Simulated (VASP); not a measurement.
Input of a VASP 6.6.1 run:

Contents of INCAR:

```
SYSTEM = NaTa3O2
PREC     = Accurate       ! precision mode
ENCUT    = 600            ! plane-wave cutoff, eV
EDIFF    = 1E-6           ! SCF threshold, eV
ISMEAR   = 0              ! smearing method
SIGMA    = 0.2            ! smearing width, eV
LREAL    = .FALSE.        ! projectors in reciprocal space
LASPH    = .TRUE.         ! aspherical terms in the spheres
NELM     = 120            ! most SCF steps
ALGO     = Normal         ! electronic algorithm
ISIF     = 2              ! what is computed and relaxed
LWAVE    = .FALSE.        ! write WAVECAR
LCHARG   = .FALSE.        ! write CHGCAR
GGA      = PE             ! functional
NBANDS   = 35             ! bands
GGA_COMPAT= .FALSE.
```

File KPOINTS:

```
regular mesh
0
G
  4 4 5
  0 0 0
```

The input POSCAR:

```
NaTa3O2
1.0
    6.2094393395      0.0000000035      0.0000000000
   -3.1047196727      5.3775322095      0.0000000000
    0.0000000000      0.0000000000      2.6937088952
Na Ta O
1 3 2
Direct
    0.0000000000      0.0000000000      0.0000000000
    0.5000000000      0.0000000000      0.0000000000
    0.0000000000      0.5000000000      0.0000000000
    0.5000000000      0.5000000000      0.0000000000
    0.3333333333      0.6666666667      0.5000000000
    0.6666666667      0.3333333333      0.5000000000
```

Potentials or basis: VASP PAW PBE potentials, release 64 (Na_pv, Ta_pv, O).

Launch:

```bash
$ cat potpaw_PBE.64/Na_pv/POTCAR potpaw_PBE.64/Ta_pv/POTCAR potpaw_PBE.64/O/POTCAR > POTCAR
$ mpirun -np 1 vasp_std > vasp.out
```

Problem. What does it give for the band gap on the k mesh?

Solution. Zero (bands 26 and 27 overlap by 0.20 eV).

Problem. Estimate the pressure.

Solution. 0.3 GPa.

Stress tensor (GPa, compression positive):
```
0.28 0.00 0.00
0.00 0.28 0.00
0.00 0.00 0.37
```

Caveat: the k points lie up to 0.47 Å⁻¹ apart; spin-orbit coupling is left out, which moves the levels of the heavy elements.

The PBE single point behind this (6 atoms in its input) took 88 s on one MPI rank of Intel Xeon 8259CL. The host was shared, so the time is rough.
